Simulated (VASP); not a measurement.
Set up this calculation in VASP 6.6.1, as the native input.

* Task: single point
* Functional: LDA
* Potentials or basis: VASP PAW LDA potentials, release 64 (C)
* Cutoff: 520 eV
* k mesh: 18 × 18 × 1
* Occupations: fermi-dirac, width 0.05 eV
* Spin: no spin polarisation
* Dipole correction: no
* Further INCAR settings: ALGO = Normal; EDIFF = 1e-06; NBANDS = 21; NELMDL = -8

The structure of C lies in POSCAR:

```
C
1.0
    2.4448191590      0.0000000000      0.0000000000
   -1.2224095795      2.1172754994      0.0000000000
    0.0000000000      0.0000000000     20.7000000000
C
6
Direct
    0.0000000000      0.0000000000      0.3395756821
    0.3333333333      0.6666666667      0.3395501806
    0.0000000000      0.0000000000      0.5000000000
    0.6666666667      0.3333333333      0.5000000000
    0.0000000000      0.0000000000      0.6604243179
    0.3333333333      0.6666666667      0.6604498194
```

One way to write it, as run:

INCAR

```
PREC = Accurate
ENCUT = 520
EDIFF = 1E-6
ISMEAR = -1
SIGMA = 0.05
LREAL = F
LASPH = T
NELM = 120
ALGO = Normal
ISIF = 2
LWAVE = F
LCHARG = F
NBANDS = 21
GGA_COMPAT = F
NELMDL = -8
```

KPOINTS

```
regular mesh
0
Gamma
  18 18 1
```

Potentials or basis: VASP PAW LDA potentials, release 64 (C).

Run with:

```sh
$ cat potpaw_LDA.64/C/POTCAR > POTCAR
$ mpirun -np 1 vasp_std > vasp.out
```

It took 85 s on 1 thread of Intel(R) Xeon(R) Platinum 8375C CPU @ 2.90GHz (Ice Lake) (shared host), peak memory 0.2 GiB.
